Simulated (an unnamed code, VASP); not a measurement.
**GaN: VASP beside the unnamed code**

Contents of INCAR:

```
SYSTEM = GaN
PREC = Accurate ; ENCUT = 520
EDIFF = 1E-6 ; ISMEAR = 0
SIGMA = 0.04 ; LREAL = .False.
LASPH = .True. ; NELM = 120
ALGO = Normal ; ISIF = 2
LWAVE = .False. ; LCHARG = .False.
LDIPOL = .True. ; IDIPOL = 3
DIPOL = 0.5 0.5 0.648 ; GGA = PS
NBANDS = 16 ; GGA_COMPAT = .False.
NELMDL = -8
```

The input KPOINTS:

```
regular mesh
0
Gamma
  12 12 1
  0 0 0
```

The input POSCAR:

```
GaN
1.0
    3.1741876800      0.0000000000      0.0000000000
   -1.5870938400      2.7489271672      0.0000000000
    0.0000000000      0.0000000000     21.3400000000
Ga N
1 1
Direct
    0.3333333333      0.6666666667      0.6474146071
    0.0000000000      0.0000000000      0.6479175704
```

Input for the unnamed code:

```yaml
crystal:
  lattice:
    - [3.17418768, 0.0, 0.0]
    - [-1.58709384, 2.7489271672, 0.0]
    - [0.0, 0.0, 21.34]
  atoms:
    - { symbol: Ga, position: [0.3333333333, 0.6666666667, 0.6474146071] }
    - { symbol: "N", position: [0.0, 0.0, 0.6479175704] }
basis:
  ecutwfc: 420
kpoints:
  mp_grid: { grid: [12, 12, 1] }
hamiltonian:
  xc: pbesol
  pseudopotentials: { kind: paw, paw: { folder: soft_1 } }
scf:
  occupations: { method: gaussian, width: 0.04 }
  n_extra_bands: 6
  max_iter: 160
output:
  forces: true
  eigenvalues: true
  write_density: true
  write_potential: true
  elf: true
  volumetric_format: npy
efield:
  axis: 3
  dipole_correction: true
```

Alike in both runs: task single point; functional PBEsol; k mesh 12 × 12 × 1; occupations gaussian, width 0.04 eV; no spin polarisation.

|  | VASP | unnamed code |
| --- | --- | --- |
| version | VASP 6.6.1 | unnamed code |
| potentials or method | VASP PAW PBE potentials, release 64 (Ga_d, N), cutoff 520 eV | scalar-relativistic, plane waves, PAW |
| valence electrons in the cell | 18 | 18 |

The unnamed code gave:

* gap on the k mesh at the Fermi level (eV): 2.38
* least direct gap on the mesh (eV): 2.60
* rms of the force components (eV/Å): 0.023

Task: Which values does VASP return?

Result: gap on the k mesh at the Fermi level (eV): 2.38; least direct gap on the mesh (eV): 2.62; rms of the force components (eV/Å): 0.023.

VASP's potentials were made for PBE, not for PBEsol, and the unnamed code warns of the same on its side. Atom by atom the forces differ by 0.001 eV/Å (rms over components). The functional is the same, so the differences come from potentials, cutoffs and numerics. The unnamed code's warnings: xc potential rough in thin density.

How long it took:

- unnamed code: 1.9 s of wall time on 2 threads of an Intel Xeon 6975P-C (Granite Rapids), started by `dft run input.yaml --threads 2 --pin off --max-ram 5120MiB --backend cpu --events-out ev --progress --plain --runs-dir out`.

Each run was timed once on a host shared with other jobs, which can slow it. A run may also have computed things that aren't shown. The unnamed code was a development build. These times show the scale of the cost.
